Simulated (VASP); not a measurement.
A run of VASP 6.6.1 is set up as follows.

Contents of INCAR:

```
SYSTEM = LiCl
PREC = Accurate ; ENCUT = 750
EDIFF = 1E-6 ; ISMEAR = 0
SIGMA = 0.01 ; LREAL = .False.
LASPH = .True. ; NELM = 120
ALGO = Normal ; ISIF = 2
LWAVE = .False. ; LCHARG = .False.
GGA = PS ; NBANDS = 12
GGA_COMPAT = .False.
```

File KPOINTS:

```
Automatic mesh
0
Gamma
  8 8 8
  0 0 0
```

The input POSCAR:

```
LiCl
1.0
    2.5187483241      2.5187483241      0.0000000000
   -2.5187483241      2.5187483241      0.0000000000
    0.0000000000      2.5187483241      2.5389995669
Li Cl
1 1
Direct
    0.0000000000      0.0000000000      0.0000000000
    0.5000000000      0.5000000000      0.0000000000
```

Potentials or basis: VASP PAW PBE potentials, release 64 (Li_sv, Cl).

Command:

```sh
$ cat potpaw_PBE.64/Li_sv/POTCAR potpaw_PBE.64/Cl/POTCAR > POTCAR
$ mpirun -np 1 vasp_std > vasp.out
```

Question: Estimate the pressure.

Answer: 0.2 GPa.

Question: Predict the band gap on the k mesh.

Answer: 6.38 eV.

Stress tensor (GPa, compression positive):
```
 0.35  0.00  0.00
 0.00  0.35  0.00
 0.00  0.00 -0.01
```

Caveat: the cell differs from its parent crystal (in-plane strain -0.005); the PAW data sets were made with another functional, which shifts forces and pressure a little. A k mesh can miss the band edges.

Time and hardware: the PBEsol single point behind this (2 atoms in its input) took 16 s (wall time) on one MPI rank of Intel Xeon Platinum 8375C (Ice Lake). The host was shared, so the time is rough.
